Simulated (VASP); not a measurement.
# CoSn2 (I4/mcm) in VASP: relaxation of cell and atoms with PBEsol

Aim: the relaxation of cell and atoms of CoSn2 with PBEsol.

Everything below comes from runs of VASP 6.6.1. Logs are shortened: lines on timing, memory, paths and dates and some standing lists are left out, and cuts for length are marked.

## (1) The cell of the first run

It takes space group I4/mcm (No. 140, tetragonal). Conventional cell: a = 6.365 Å, b = 6.365 Å, c = 5.457 Å, α = 90.00°, β = 90.00°, γ = 90.00°. Co (site symmetry 422) has 2 Co at 2.73 Å and 8 Sn at 2.76 Å within 3.6 Å. Within 3.6 Å of Sn (site symmetry m2m) lie 4 Co at 2.76 Å and 11 Sn at 2.84 to 3.39 Å.

## (2) Relaxation of cell and atoms, PBEsol

Contents of INCAR:

```
SYSTEM = CoSn2
ALGO = Fast
EDIFF = 1E-6
EDIFFG = -0.01
ENCUT = 600
GGA = PS
IBRION = 2
ISIF = 3
ISMEAR = 0
LASPH = .True.
LCHARG = .False.
LREAL = .False.
LWAVE = .False.
NELM = 80
NSW = 80
PREC = Accurate
SIGMA = 0.1
```

Contents of KPOINTS:

```
k-points
0
Gamma
  8 8 8
  0 0 0
```

Contents of POSCAR:

```
CoSn2
1.0
   -3.1825000000      3.1825000000      2.7285000000
    3.1825000000     -3.1825000000      2.7285000000
    3.1825000000      3.1825000000     -2.7285000000
Co Sn
2 4
Direct
    0.2500000000      0.2500000000      0.0000000000
    0.7500000000      0.7500000000      0.0000000000
    0.6580000000      0.1580000000      0.8160000000
    0.1580000000      0.3420000000      0.5000000000
    0.3420000000      0.8420000000      0.1840000000
    0.8420000000      0.6580000000      0.5000000000
```

Potentials or basis: VASP PAW PBE potentials, release 64 (Co, Sn_d).

Launch:

```
cat potpaw_PBE.64/Co/POTCAR potpaw_PBE.64/Sn_d/POTCAR > POTCAR
mpirun -np 1 vasp_std > vasp.out
```

OUTCAR:

```text
SYSTEM = CoSn2
   EDIFF = 1E-6
   EDIFFG = -0.01
   ENCUT = 600
   GGA = PS
   IBRION = 2
   ISIF = 3
   ISMEAR = 0
   LASPH = .True.
   LREAL = .False.
   NELM = 80
   NSW = 80
   PREC = Accurate

 ion  position               nearest neighbor table
   1  0.250  0.250  0.000-   2 2.73   2 2.73   6 2.76   3 2.76   4 2.76   5 2.76   4 2.76   6 2.76
                             3 2.76   5 2.76
   2  0.750  0.750  0.000-   1 2.73   1 2.73   5 2.76   3 2.76   5 2.76   6 2.76   6 2.76   3 2.76
                             4 2.76   4 2.76
   3  0.658  0.158  0.816-   1 2.76   2 2.76   1 2.76   2 2.76   5 2.84   5 3.19   5 3.19   6 3.39
                             4 3.39   4 3.39   6 3.39   6 3.39   4 3.39   4 3.39   6 3.39
   4  0.158  0.342  0.500-   2 2.76   1 2.76   1 2.76   2 2.76   6 2.84   6 3.19   6 3.19   5 3.39
                             3 3.39   3 3.39   5 3.39   5 3.39   5 3.39   3 3.39   3 3.39
   5  0.342  0.842  0.184-   1 2.76   2 2.76   1 2.76   2 2.76   3 2.84   3 3.19   3 3.19   6 3.39
                             4 3.39   6 3.39   4 3.39   4 3.39   6 3.39   6 3.39   4 3.39
   6  0.842  0.658  0.500-   1 2.76   2 2.76   2 2.76   1 2.76   4 2.84   4 3.19   4 3.19   5 3.39
                             3 3.39   3 3.39   5 3.39   5 3.39   5 3.39   3 3.39   3 3.39

  LATTYP: Found a body centered tetragonal cell.
 ALAT       =     6.3650000000
 C/A-ratio  =     0.8573448547

  Lattice vectors:

 A1 = (  -3.1825000000,   3.1825000000,   2.7285000000)
 A2 = (   3.1825000000,  -3.1825000000,   2.7285000000)
 A3 = (   3.1825000000,   3.1825000000,  -2.7285000000)

Analysis of symmetry for initial positions (statically):
=====================================================================
 Subroutine PRICEL returns:
 Original cell was already a primitive cell.

 Routine SETGRP: Setting up the symmetry group for a
 body centered tetragonal supercell.

 Subroutine GETGRP returns: Found 16 space group operations
 (whereof  8 operations were pure point group operations)
 out of a pool of 16 trial point group operations.

The static configuration has the point symmetry C_4h.
 The point group associated with its full space group is D_4h.

Analysis of symmetry for dynamics (positions and initial velocities):
=====================================================================
 Subroutine PRICEL returns:
 Original cell was already a primitive cell.

 Routine SETGRP: Setting up the symmetry group for a
 body centered tetragonal supercell.

 Subroutine GETGRP returns: Found 16 space group operations
 (whereof  8 operations were pure point group operations)
 out of a pool of 16 trial point group operations.

The dynamic configuration has the point symmetry C_4h.
 The point group associated with its full space group is D_4h.

 Subroutine INISYM returns: Found 16 space group operations
 (whereof  8 operations are pure point group operations),
 and found     1 'primitive' translations

----------------------------------------------------------------------------------------

                                     Primitive cell

  volume of cell :     110.5403

  direct lattice vectors                    reciprocal lattice vectors
    -3.182500000  3.182500000  2.728500000     0.000000000  0.157109191  0.183250870
     3.182500000 -3.182500000  2.728500000     0.157109191  0.000000000  0.183250870
     3.182500000  3.182500000 -2.728500000     0.157109191  0.157109191  0.000000000

  length of vectors
     5.263204798  5.263204798  5.263204798     0.241379741  0.241379741  0.222185949

  position of ions in fractional coordinates (direct lattice)
     0.250000000  0.250000000  0.000000000
     0.750000000  0.750000000  0.000000000
     0.658000000  0.158000000  0.816000000
     0.158000000  0.342000000  0.500000000
     0.342000000  0.842000000  0.184000000
     0.842000000  0.658000000  0.500000000

  ion indices of the primitive-cell ions
   primitive index   ion index
                 1           1
                 2           2
                 3           3
                 4           4
                 5           5
                 6           6

----------------------------------------------------------------------------------------

 KPOINTS: k-points

Automatic generation of k-mesh.
 Grid dimensions read from file:
 generate k-points for:    8    8    8

 Generating k-lattice:

  Cartesian coordinates                     Fractional coordinates (reciprocal lattice)
     0.000000000  0.019638649  0.022906359     0.125000000  0.000000000 -0.000000000
     0.019638649  0.000000000  0.022906359     0.000000000  0.125000000 -0.000000000
     0.019638649  0.019638649  0.000000000     0.000000000  0.000000000  0.125000000

  Length of vectors
     0.030172468  0.030172468  0.027773244

  Shift w.r.t. Gamma in fractional coordinates (k-lattice)
     0.000000000  0.000000000  0.000000000

 Subroutine IBZKPT returns following result:
 ===========================================

 Found     59 irreducible k-points:

 Following reciprocal coordinates:
            Coordinates               Weight
  0.000000  0.000000  0.000000      1.000000
  0.125000  0.000000  0.000000      8.000000
  0.250000  0.000000  0.000000      8.000000
  0.375000 -0.000000  0.000000      8.000000
  0.500000  0.000000  0.000000      4.000000
  0.125000  0.125000  0.000000      8.000000
[... 16 lines left out ...]
  0.250000  0.125000  0.125000     16.000000
  0.375000  0.125000  0.125000      8.000000
 [... further k-points ...]
   k-points           NKPTS =     59   k-points in BZ     NKDIM =     59   number of bands    NBANDS=     44
   number of dos      NEDOS =    301   number of ions     NIONS =      6
   total plane-waves  NPLWV =  74088
   dimension x,y,z NGX =    42 NGY =   42 NGZ =   42
   dimension x,y,z NGXF=    84 NGYF=   84 NGZF=   84
   ions per type =               2   4
   NGX,Y,Z   is equivalent  to a cutoff of  13.27, 13.27, 13.27 a.u.
   NGXF,Y,Z  is equivalent  to a cutoff of  26.53, 26.53, 26.53 a.u.
 SYSTEM =  CoSn2
   PREC   = accura    normal or accurate (medium, high low for compatibility)
   ISTART =      0    job   : 0-new  1-cont  2-samecut
   ICHARG =      2    charge: 1-file 2-atom 10-const
   ISPIN  =      1    spin polarized calculation?
   LNONCOLLINEAR =      F non collinear calculations
   LSORBIT =      F    spin-orbit coupling
   LASPH  =      T    aspherical Exc in radial PAW
   ENCUT  =  600.0 eV  44.10 Ry    6.64 a.u.  10.51 10.51 10.51*2*pi/ulx,y,z
   NELM   =     80;   NELMIN=  2; NELMDL= -5     # of ELM steps
   EDIFF  = 0.1E-05   stopping-criterion for ELM
   LREAL  =      F    real-space projection
   EDIFFG = -.1E-01   stopping-criterion for IOM
   NSW    =     80    number of steps for IOM
   IBRION =      2    ionic relax: 0-MD 1-quasi-New 2-CG
   NFREE  =      1    steps in history (QN), initial steepest desc. (CG)
   ISIF   =      3    stress and relaxation
   ISYM   =      2    0-nonsym 1-usesym 2-fastsym
   POTIM  = 0.5000    time-step for ionic-motion
   TEBEG  =    0.0;   TEEND  =   0.0 temperature during run
   PSTRESS=    0.0 pullay stress
   NELECT =      74.0000    total number of electrons
   NUPDOWN=      -1.0000    fix difference up-down
   EMIN   =  10.00;   EMAX   =-10.00  energy-range for DOS
   EFERMI =   0.00;   METHOD = LEGACY
   ISMEAR =     0;   SIGMA  =   0.10  broadening in eV -4-tet -1-fermi 0-gaus
   EFERMI_NEDOS =   21; number of points for ismear=-14 and -15
   IALGO  =     68    algorithm
   IMIX   =      4    mixing-type and parameters
     AMIX     =   0.40;   BMIX     =  1.00
     AMIX_MAG =   1.60;   BMIX_MAG =  1.00
  volume/ion in A,a.u.               =      18.42       124.33
  Fermi-wavevector in a.u.,A,eV,Ry     =   1.432117  2.706309 27.904990  2.050959
  Thomas-Fermi vector in A             =   2.551779
   LORBIT       =      0    0 simple, 1 ext, 2 COOP (PROOUT), +10 PAW based schemes
   GGA     = PS    functional components
   LHFCALC =     F    Hartree Fock is set to
   AEXX    =    0.0000 exact exchange contribution
   IVDW    =     0    specifies the selected vdW correction
   LEPSILON=     F    determine dielectric tensor
   LRPA    =     F    only Hartree local field effects (RPA)
 conjugate gradient relaxation of ions
 non-spin polarized calculation
 RMM-DIIS sequential band-by-band and
 Gauss-broadening in eV      SIGMA  =   0.10
  energy-cutoff  :      600.00
  volume of cell :      110.54
 maximum number of plane-waves:      3707
   NGX = 21   NGY = 21   NGZ = 21

--------------------------------------- Ionic step        1  -------------------------------------------

 number of electron      74.0000008 magnetization

 Free energy of the ion-electron system (eV)
  ---------------------------------------------------
  ext. energy  EPLUGINS =         0.00000000
  ---------------------------------------------------
  free energy    TOTEN  =       -33.11594411 eV

  energy without entropy =      -33.09836376  energy(sigma->0) =      -33.10715394

------------------------ aborting loop because EDIFF is reached ----------------------------------------

  FORCE on cell =-STRESS in cart. coord.  units (eV):
  Direction    XX          YY          ZZ          XY          YZ          ZX
  --------------------------------------------------------------------------------------
  -------------------------------------------------------------------------------------
  Total       -2.6979176     -2.6979176     -3.1061787      0.0000000      0.0000000      0.0000000
  in kB      -39.1037567    -39.1037567    -45.0211146      0.0000000      0.0000000      0.0000000
  external PRESSURE =     -41.0762093 kB  Pullay stress =       0.0000000 kB
[... 305 lines left out ...]
  energy  without entropy=      -33.2840784634  energy(sigma->0) =      -33.29210055

--------------------------------------- Ionic step        9  -------------------------------------------

 number of electron      74.0000005 magnetization

 Free energy of the ion-electron system (eV)
  ---------------------------------------------------
  ext. energy  EPLUGINS =         0.00000000
  ---------------------------------------------------
  free energy    TOTEN  =       -33.30012353 eV

  energy without entropy =      -33.28410462  energy(sigma->0) =      -33.29211407

 E-fermi :  10.8619     XC(G=0): -12.1003

 val. band max:       10.8415162233   @ k =   0.2500   0.0000   0.0000
 cond. band min:      10.8712446415   @ k =  -0.2500  -0.2500   0.1250
 fundamental gap:      0.0297284182
 Fermi energy:        10.8618735034

 k-point     1 :       0.0000    0.0000    0.0000
  band No.  band energies     occupation
      1     -10.6411      2.00000
      2     -10.6103      2.00000
      3     -10.5876      2.00000
      4     -10.5846      2.00000
      5     -10.5841      2.00000
      6     -10.5841      2.00000
[... 1117 lines left out ...]
     43      14.9397      0.00000
     44      14.9397      0.00000

 [... further k-points ...]

------------------------ aborting loop because EDIFF is reached ----------------------------------------

  FORCE on cell =-STRESS in cart. coord.  units (eV):
  Direction    XX          YY          ZZ          XY          YZ          ZX
  --------------------------------------------------------------------------------------
  -------------------------------------------------------------------------------------
  Total       -0.0407660     -0.0407660     -0.0324806      0.0000000     -0.0000000      0.0000000
  in kB       -0.6133149     -0.6133149     -0.4886628      0.0000000     -0.0000000      0.0000000
  external PRESSURE =      -0.5717642 kB  Pullay stress =       0.0000000 kB
[... 21 lines left out ...]
  FREE ENERGIE OF THE ION-ELECTRON SYSTEM (eV)
  ---------------------------------------------------
  free  energy   TOTEN  =       -33.3001235260 eV

  energy  without entropy=      -33.2841046181  energy(sigma->0) =      -33.29211407

 reached required accuracy - stopping structural energy minimisation
```

Run time: 34 min. Hardware: 1 thread of Intel Xeon 6975P-C (Granite Rapids), shared host; peak memory 0.46 GiB.

Results:

| Item | Value |
| --- | --- |
| Free energy | -33.3001 eV |
| Relaxed volume | 17.75 Å³/atom |
| Relaxed cell | a = 5.197 Å, b = 5.197 Å, c = 5.197 Å, α = 105.66°, β = 105.66°, γ = 117.41° |
| Space group after relaxing (to 0.1 Å) | I4/mcm (No. 140) |
| Energy gained by relaxing | 30.7 meV/atom |
| Ionic steps | 9 |
| Pressure after relaxing | -0.1 GPa |
| Largest force after relaxing | 0.006 eV/Å |
| Band gap on the k mesh | zero (bands 37 and 38 overlap by 1.65 eV) |

Forces on the atoms (eV/Å):
```
Co   0.000  0.000  0.000
Co   0.000  0.000  0.000
Sn   0.005  0.005  0.000
Sn  -0.005  0.005  0.000
Sn  -0.005 -0.005  0.000
Sn   0.005 -0.005  0.000
```

Step by step:
```csv
step,energy change (eV),largest force (eV/Å),pressure (GPa),volume (Å³)
1,0.0000,0.8770,-4.11,110.54
2,-0.1238,0.3547,3.89,103.15
3,-0.1366,0.4870,1.86,104.80
4,-0.1811,0.0910,0.50,106.10
5,-0.1827,0.0211,-0.13,106.55
6,-0.1829,0.0053,0.00,106.46
7,-0.1841,0.0030,-0.08,106.49
8,-0.1842,0.0035,-0.08,106.50
9,-0.1842,0.0065,-0.06,106.49
```

Final structure:
```
Co Sn
1.0
    -3.14026    3.14026    2.69981
     3.14026   -3.14026    2.69981
     3.14026    3.14026   -2.69981
Co Sn
2 4
Direct
  0.25000 0.25000 0.00000
  0.75000 0.75000 0.00000
  0.66634 0.16634 0.83268
  0.16634 0.33366 0.50000
  0.33366 0.83366 0.16732
  0.83366 0.66634 0.50000
```

Caveat: the PAW data sets were made with another functional, which shifts forces and pressure a little; spin-orbit coupling is left out, which moves the levels of the heavy elements; the run has no spin polarisation. Spin polarisation is off, so any magnetic state and its effect on volume and gap are missing.

The gap in the log of VASP goes by the Fermi energy; the results here count the filled bands.